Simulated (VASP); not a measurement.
# Si4Ru (P4/mmm) in VASP: a series of runs

Runs on Si4Ru. Level: PBE. Tasks: single point, relaxation of cell and atoms.

Everything below comes from runs of VASP 6.6.1. Logs are shortened: lines on timing, memory, paths and dates and some standing lists are left out, and cuts for length are marked.

### Step 1. The cell of the first run

It takes space group P4/mmm (No. 123, tetragonal). Conventional cell: a = 4.141 Å, b = 4.141 Å, c = 5.173 Å, α = 90.00°, β = 90.00°, γ = 90.00°. Si (site symmetry 4mm) has 1 Si at 1.57 Å and 1 Ru at 1.80 Å within 2.1 Å. Within 2.3 Å of Si (site symmetry 4mm) lie 1 Si at 1.71 Å. Ru (site symmetry 4/mmm) has 2 Si at 1.80 Å within 2.4 Å.

The cell was generated, and may not be a known phase.

### Step 2. Single point, PBE

File INCAR:

```
PREC = Accurate
ENCUT = 520
EDIFF = 1E-6
ISMEAR = 0
SIGMA = 0.1
LREAL = F
LASPH = T
NELM = 80
ALGO = Normal
ISIF = 2
LWAVE = F
LCHARG = T
GGA = PE
LELF = T
LVHAR = T
NBANDS = 23
```

File KPOINTS:

```
regular mesh
0
Gamma
  4 4 4
```

File POSCAR:

```
Si4Ru
1.0
    4.1411919100      0.0000000000      0.0000000000
    0.0000000000      4.1411919100      0.0000000000
    0.0000000000      0.0000000000      5.1732055800
Si Ru
4 1
Direct
    0.5000000000      0.5000000000      0.8485699500
    0.5000000000      0.5000000000      0.1514300500
    0.0000000000      0.0000000000      0.3351664500
    0.0000000000      0.0000000000      0.6648335500
    0.5000000000      0.5000000000      0.5000000000
```

Potentials or basis: VASP PAW PBE potentials, release 64 (Si, Ru_pv).

Run with:

```bash
$ cat potpaw_PBE.64/Si/POTCAR potpaw_PBE.64/Ru_pv/POTCAR > POTCAR
$ mpirun -np 1 vasp_std > vasp.out
```

OUTCAR:

```text
PREC = Accurate
   ENCUT = 520
   EDIFF = 1E-6
   ISMEAR = 0
   LREAL = F
   LASPH = T
   NELM = 80
   ISIF = 2
   GGA = PE

 ion  position               nearest neighbor table
   1  0.500  0.500  0.849-   2 1.57   5 1.80   4 3.08   4 3.08   4 3.08   4 3.08
   2  0.500  0.500  0.151-   1 1.57   5 1.80   3 3.08   3 3.08   3 3.08   3 3.08
   3  0.000  0.000  0.335-   4 1.71   5 3.05   5 3.05   5 3.05   5 3.05   2 3.08   2 3.08   2 3.08
                             2 3.08
   4  0.000  0.000  0.665-   3 1.71   5 3.05   5 3.05   5 3.05   5 3.05   1 3.08   1 3.08   1 3.08
                             1 3.08
   5  0.500  0.500  0.500-   1 1.80   2 1.80   3 3.05   4 3.05   3 3.05   4 3.05   3 3.05   4 3.05
                             3 3.05   4 3.05

 -----------------------------------------------------------------------------
|                                                                             |
|           W    W    AA    RRRRR   N    N  II  N    N   GGGG   !!!           |
|           W    W   A  A   R    R  NN   N  II  NN   N  G    G  !!!           |
|           W    W  A    A  R    R  N N  N  II  N N  N  G       !!!           |
|           W WW W  AAAAAA  RRRRR   N  N N  II  N  N N  G  GGG   !            |
|           WW  WW  A    A  R   R   N   NN  II  N   NN  G    G                |
|           W    W  A    A  R    R  N    N  II  N    N   GGGG   !!!           |
|                                                                             |
|     The distance between some ions is very small. Please check the          |
|     nearest-neighbor list in the OUTCAR file.                               |
|     I HOPE YOU KNOW WHAT YOU ARE DOING!                                     |
|                                                                             |
 -----------------------------------------------------------------------------

  LATTYP: Found a simple tetragonal cell.
 ALAT       =     4.1411919100
 C/A-ratio  =     1.2492069173

  Lattice vectors:

 A1 = (   4.1411919100,   0.0000000000,   0.0000000000)
 A2 = (   0.0000000000,   4.1411919100,   0.0000000000)
 A3 = (   0.0000000000,   0.0000000000,   5.1732055800)

Analysis of symmetry for initial positions (statically):
=====================================================================
 Subroutine PRICEL returns:
 Original cell was already a primitive cell.

 Routine SETGRP: Setting up the symmetry group for a
 simple tetragonal supercell.

 Subroutine GETGRP returns: Found 16 space group operations
 (whereof 16 operations were pure point group operations)
 out of a pool of 16 trial point group operations.

The static configuration has the point symmetry D_4h.

Analysis of symmetry for dynamics (positions and initial velocities):
=====================================================================
 Subroutine PRICEL returns:
 Original cell was already a primitive cell.

 Routine SETGRP: Setting up the symmetry group for a
 simple tetragonal supercell.

 Subroutine GETGRP returns: Found 16 space group operations
 (whereof 16 operations were pure point group operations)
 out of a pool of 16 trial point group operations.

The dynamic configuration has the point symmetry D_4h.

 Subroutine INISYM returns: Found 16 space group operations
 (whereof 16 operations are pure point group operations),
 and found     1 'primitive' translations

----------------------------------------------------------------------------------------

                                     Primitive cell

  volume of cell :      88.7177

  direct lattice vectors                    reciprocal lattice vectors
     4.141191910  0.000000000  0.000000000     0.241476372  0.000000000  0.000000000
     0.000000000  4.141191910  0.000000000     0.000000000  0.241476372  0.000000000
     0.000000000  0.000000000  5.173205580     0.000000000  0.000000000  0.193303743

  length of vectors
     4.141191910  4.141191910  5.173205580     0.241476372  0.241476372  0.193303743

  position of ions in fractional coordinates (direct lattice)
     0.500000000  0.500000000  0.848569950
     0.500000000  0.500000000  0.151430050
     0.000000000  0.000000000  0.335166450
     0.000000000  0.000000000  0.664833550
     0.500000000  0.500000000  0.500000000

  ion indices of the primitive-cell ions
   primitive index   ion index
                 1           1
                 2           2
                 3           3
                 4           4
                 5           5

----------------------------------------------------------------------------------------

 KPOINTS: regular mesh

Automatic generation of k-mesh.
 Grid dimensions read from file:
 generate k-points for:    4    4    4

 Generating k-lattice:

  Cartesian coordinates                     Fractional coordinates (reciprocal lattice)
     0.060369093  0.000000000  0.000000000     0.250000000  0.000000000  0.000000000
     0.000000000  0.060369093  0.000000000     0.000000000  0.250000000  0.000000000
     0.000000000  0.000000000  0.048325936     0.000000000  0.000000000  0.250000000

  Length of vectors
     0.060369093  0.060369093  0.048325936

  Shift w.r.t. Gamma in fractional coordinates (k-lattice)
     0.000000000  0.000000000  0.000000000

 Subroutine IBZKPT returns following result:
 ===========================================

 Found     18 irreducible k-points:

 Following reciprocal coordinates:
            Coordinates               Weight
  0.000000  0.000000  0.000000      1.000000
  0.250000  0.000000  0.000000      4.000000
  0.500000  0.000000  0.000000      2.000000
  0.250000  0.250000  0.000000      4.000000
  0.500000  0.250000  0.000000      4.000000
  0.500000  0.500000  0.000000      1.000000
[... 10 lines left out ...]
  0.500000  0.250000  0.500000      4.000000
  0.500000  0.500000  0.500000      1.000000
   k-points           NKPTS =     18   k-points in BZ     NKDIM =     18   number of bands    NBANDS=     23
   number of dos      NEDOS =    301   number of ions     NIONS =      5
   total plane-waves  NPLWV =  40960
   dimension x,y,z NGX =    32 NGY =   32 NGZ =   40
   dimension x,y,z NGXF=    64 NGYF=   64 NGZF=   80
   ions per type =               4   1
   NGX,Y,Z   is equivalent  to a cutoff of  12.85, 12.85, 12.85 a.u.
   NGXF,Y,Z  is equivalent  to a cutoff of  25.69, 25.69, 25.71 a.u.
 SYSTEM =  unknown system
   PREC   = accura    normal or accurate (medium, high low for compatibility)
   ISTART =      0    job   : 0-new  1-cont  2-samecut
   ICHARG =      2    charge: 1-file 2-atom 10-const
   ISPIN  =      1    spin polarized calculation?
   LNONCOLLINEAR =      F non collinear calculations
   LSORBIT =      F    spin-orbit coupling
   LASPH  =      T    aspherical Exc in radial PAW
   ENCUT  =  520.0 eV  38.22 Ry    6.18 a.u.   7.70  7.70  9.62*2*pi/ulx,y,z
   NELM   =     80;   NELMIN=  2; NELMDL= -5     # of ELM steps
   EDIFF  = 0.1E-05   stopping-criterion for ELM
   LREAL  =      F    real-space projection
   EDIFFG = 0.1E-04   stopping-criterion for IOM
   NSW    =      0    number of steps for IOM
   IBRION =     -1    ionic relax: 0-MD 1-quasi-New 2-CG
   NFREE  =      0    steps in history (QN), initial steepest desc. (CG)
   ISIF   =      2    stress and relaxation
   ISYM   =      2    0-nonsym 1-usesym 2-fastsym
   POTIM  = 0.5000    time-step for ionic-motion
   TEBEG  =    0.0;   TEEND  =   0.0 temperature during run
   PSTRESS=    0.0 pullay stress
   NELECT =      30.0000    total number of electrons
   NUPDOWN=      -1.0000    fix difference up-down
   EMIN   =  10.00;   EMAX   =-10.00  energy-range for DOS
   EFERMI =   0.00;   METHOD = LEGACY
   ISMEAR =     0;   SIGMA  =   0.10  broadening in eV -4-tet -1-fermi 0-gaus
   EFERMI_NEDOS =   21; number of points for ismear=-14 and -15
   IALGO  =     38    algorithm
   IMIX   =      4    mixing-type and parameters
     AMIX     =   0.40;   BMIX     =  1.00
     AMIX_MAG =   1.60;   BMIX_MAG =  1.00
  volume/ion in A,a.u.               =      17.74       119.74
  Fermi-wavevector in a.u.,A,eV,Ry     =   1.140543  2.155314 17.698988  1.300839
  Thomas-Fermi vector in A             =   2.277245
   LORBIT       =      0    0 simple, 1 ext, 2 COOP (PROOUT), +10 PAW based schemes
   GGA     = PE    functional components
   LHFCALC =     F    Hartree Fock is set to
   AEXX    =    0.0000 exact exchange contribution
   IVDW    =     0    specifies the selected vdW correction
   LEPSILON=     F    determine dielectric tensor
   LRPA    =     F    only Hartree local field effects (RPA)
 non-spin polarized calculation
 Gauss-broadening in eV      SIGMA  =   0.10
  energy-cutoff  :      520.00
  volume of cell :       88.72
 maximum number of plane-waves:      2428
 NGX is ok and might be reduce to    32

 number of electron      30.0000000 magnetization

 Free energy of the ion-electron system (eV)
  ---------------------------------------------------
  ext. energy  EPLUGINS =         0.00000000
  ---------------------------------------------------
  free energy    TOTEN  =        -8.67547821 eV

  energy without entropy =       -8.66086436  energy(sigma->0) =       -8.66817129

 E-fermi :   6.9465     XC(G=0): -10.3000

 val. band max:        6.8696791052   @ k =   0.2500   0.2500   0.2500
 cond. band min:       6.9860082722   @ k =   0.2500   0.2500   0.0000
 fundamental gap:      0.1163291669
 Fermi energy:         6.9465226534

 k-point     1 :       0.0000    0.0000    0.0000
  band No.  band energies     occupation
      1     -36.4979      2.00000
      2     -34.7825      2.00000
      3     -34.7825      2.00000
      4      -5.1334      2.00000
      5      -2.8450      2.00000
      6       1.3277      2.00000
[... 15 lines left out ...]
     22      13.6936      0.00000
     23      14.9513      0.00000

 k-point     2 :       0.2500    0.0000    0.0000
  band No.  band energies     occupation
      1     -36.4978      2.00000
      2     -34.7845      2.00000
      3     -34.7824      2.00000
      4      -4.7688      2.00000
      5      -3.0219      2.00000
      6       1.4100      2.00000
[... 408 lines left out ...]
 k-point    18 :       0.5000    0.5000    0.5000
  band No.  band energies     occupation
      1     -36.5004      2.00000
      2     -34.7860      2.00000
      3     -34.7860      2.00000
      4      -3.1943      2.00000
      5      -2.8087      2.00000
      6      -0.3722      2.00000
[... 15 lines left out ...]
     22      11.7809      0.00000
     23      13.5184      0.00000

------------------------ aborting loop because EDIFF is reached ----------------------------------------

  FORCE on cell =-STRESS in cart. coord.  units (eV):
  Direction    XX          YY          ZZ          XY          YZ          ZX
  --------------------------------------------------------------------------------------
  -------------------------------------------------------------------------------------
  Total       -8.6942641     -8.6942641    144.6267602      0.0000000      0.0000000      0.0000000
  in kB     -157.0120417   -157.0120417   2611.8533518      0.0000000      0.0000000      0.0000000
  external PRESSURE =     765.9430895 kB  Pullay stress =       0.0000000 kB

 VOLUME and BASIS-vectors are now :
 -----------------------------------------------------------------------------
  energy-cutoff  :      520.00
  volume of cell :       88.72
      direct lattice vectors                 reciprocal lattice vectors
     4.141191910  0.000000000  0.000000000     0.241476372  0.000000000  0.000000000
     0.000000000  4.141191910  0.000000000     0.000000000  0.241476372  0.000000000
     0.000000000  0.000000000  5.173205580     0.000000000  0.000000000  0.193303743

 POSITION                                       TOTAL-FORCE (eV/Angst)
 -----------------------------------------------------------------------------------
      2.07060      2.07060      4.38983         0.000000      0.000000    -18.720218
      2.07060      2.07060      0.78338         0.000000     -0.000000     18.720218
      0.00000      0.00000      1.73388         0.000000     -0.000000    -20.199971
      0.00000      0.00000      3.43932         0.000000     -0.000000     20.199971
      2.07060      2.07060      2.58660         0.000000     -0.000000      0.000000
 -----------------------------------------------------------------------------------
    total drift:                                0.000000     -0.000000     -0.000000

  FREE ENERGIE OF THE ION-ELECTRON SYSTEM (eV)
  ---------------------------------------------------
  free  energy   TOTEN  =        -8.6754782144 eV

  energy  without entropy=       -8.6608643559  energy(sigma->0) =       -8.66817129
```

Run time: 19 s. Hardware: 1 thread of AMD EPYC 9R45 (Zen 5), shared host; peak memory 0.17 GiB.

What came out:

```yaml
Free_energy: -8.6755 eV
Pressure: 76.6 GPa
Largest_force: 20.200 eV/Å
Band_gap_on_the_k_mesh: zero (bands 15 and 16 overlap by 0.76 eV)
```

Forces on the atoms (eV/Å):
```
Si    0.000   0.000 -18.720
Si    0.000   0.000  18.720
Si    0.000   0.000 -20.200
Si    0.000   0.000  20.200
Ru    0.000   0.000   0.000
```

Caveat: the k points lie up to 0.38 Å⁻¹ apart, too coarse for converged energies and pressures of a metal; forces of over 1 eV/Å act on the atoms, so gaps and moduli don't describe the material at rest.

### Step 3. Relaxation of cell and atoms, PBE

This run uses another cell than the first one, of 14.75 Å³/atom.

File INCAR:

```
ALGO = Normal
EDIFF = 1E-7
EDIFFG = -0.04
ENCUT = 600
GGA = PE
IBRION = 2
ISIF = 3
ISMEAR = 0
LASPH = True
LCHARG = False
LREAL = False
LWAVE = False
NELM = 80
NSW = 90
PREC = Accurate
SIGMA = 0.1
```

File KPOINTS:

```
k-points
0
Gamma
  6 6 2
```

File POSCAR:

```
Si4Ru
1.0
    2.9983616380      0.0000000000      0.0000000000
    0.0000000000      2.9983616380      0.0000000000
    0.0000000000      0.0000000000      8.2006544568
Si Ru
4 1
Direct
    0.5000000000      0.5000000000      0.8493797033
    0.5000000000      0.5000000000      0.1506202967
    0.0000000000      0.0000000000      0.3201069568
    0.0000000000      0.0000000000      0.6798930432
    0.5000000000      0.5000000000      0.5000000000
```

Potentials or basis: VASP PAW PBE potentials, release 64 (Si, Ru_pv).

Run with:

```bash
$ cat potpaw_PBE.64/Si/POTCAR potpaw_PBE.64/Ru_pv/POTCAR > POTCAR
$ mpirun -np 1 vasp_std > vasp.out
```

Wall time 51 s (1 thread of AMD EPYC 9R45 (Zen 5), shared host); peak memory 0.18 GiB.

Results (log left out):

| Item | Value |
| --- | --- |
| Free energy | -30.3537 eV |
| Relaxed volume | 14.80 Å³/atom |
| Relaxed cell | a = 3.006 Å, b = 3.006 Å, c = 8.188 Å, α = 90.00°, β = 90.00°, γ = 90.00° |
| Space group after relaxing (to 0.1 Å) | P4/mmm (No. 123) |
| Energy gained by relaxing | 0.4 meV/atom |
| Ionic steps | 4 |
| Pressure after relaxing | 0.2 GPa |
| Largest force after relaxing | 0.022 eV/Å |
| Band gap on the k mesh | zero (bands 15 and 16 overlap by 2.84 eV) |

Forces in eV/Å, atoms in the order of the input:
```
Si   0.000  0.000 -0.022
Si   0.000  0.000  0.022
Si   0.000  0.000 -0.011
Si   0.000  0.000  0.011
Ru   0.000  0.000  0.000
```

Stress tensor (GPa, compression positive):
```
0.06 0.00 0.00
0.00 0.06 0.00
0.00 0.00 0.39
```

Step by step:
```
step  energy change (eV)  largest force (eV/Å)  pressure (GPa)  volume (Å³)
   1              0.0000                0.1106            0.21        73.73
   2             -0.0014                0.0575            0.00        73.93
   3             -0.0018                0.0669           -0.17        74.10
   4             -0.0022                0.0220            0.17        73.99
```

Final structure:
```xyz
5
Lattice="3.0060 0.0000 0.0000 0.0000 3.0060 0.0000 0.0000 0.0000 8.1881" Properties=species:S:1:pos:R:3 pbc="T T T"
Si    1.5030    1.5030    6.9463
Si    1.5030    1.5030    1.2418
Si    0.0000    3.0060    2.6329
Si    3.0060    3.0060    5.5552
Ru    1.5030    1.5030    4.0941
```

Levels at points of the mesh, in eV from the Fermi level:
| k point | band 12 | band 13 | band 14 | band 15 | band 16 | band 17 | band 18 | band 19 |
| --- | --- | --- | --- | --- | --- | --- | --- | --- |
| (0.00, 0.00, 0.00) | -1.10 | -1.00 | 0.65 | 0.65 | 2.59 | 2.59 | 3.79 | 3.94 |
| (0.50, 0.00, 0.00) | -3.02 | -1.82 | -0.46 | 0.10 | 0.55 | 2.17 | 3.07 | 4.05 |
| (0.50, 0.50, 0.00) | -3.37 | -3.20 | -1.89 | -1.89 | -1.13 | -1.13 | 0.35 | 1.26 |
| (0.00, 0.00, 0.50) | -1.00 | -0.80 | 0.92 | 0.92 | 1.97 | 1.97 | 2.76 | 3.41 |
| (0.50, 0.00, 0.50) | -3.02 | -1.93 | -1.82 | 0.55 | 0.94 | 3.41 | 4.32 | 4.36 |
| (0.50, 0.50, 0.50) | -2.92 | -2.85 | -2.85 | -1.67 | -0.38 | 0.31 | 0.31 | 0.35 |

Caveat: the k points lie up to 0.38 Å⁻¹ apart in the final cell, too coarse for converged energies and pressures of a metal.

(Continued in part 2 of 2.)

The gap in the log of VASP goes by the Fermi energy; the results here count the filled bands.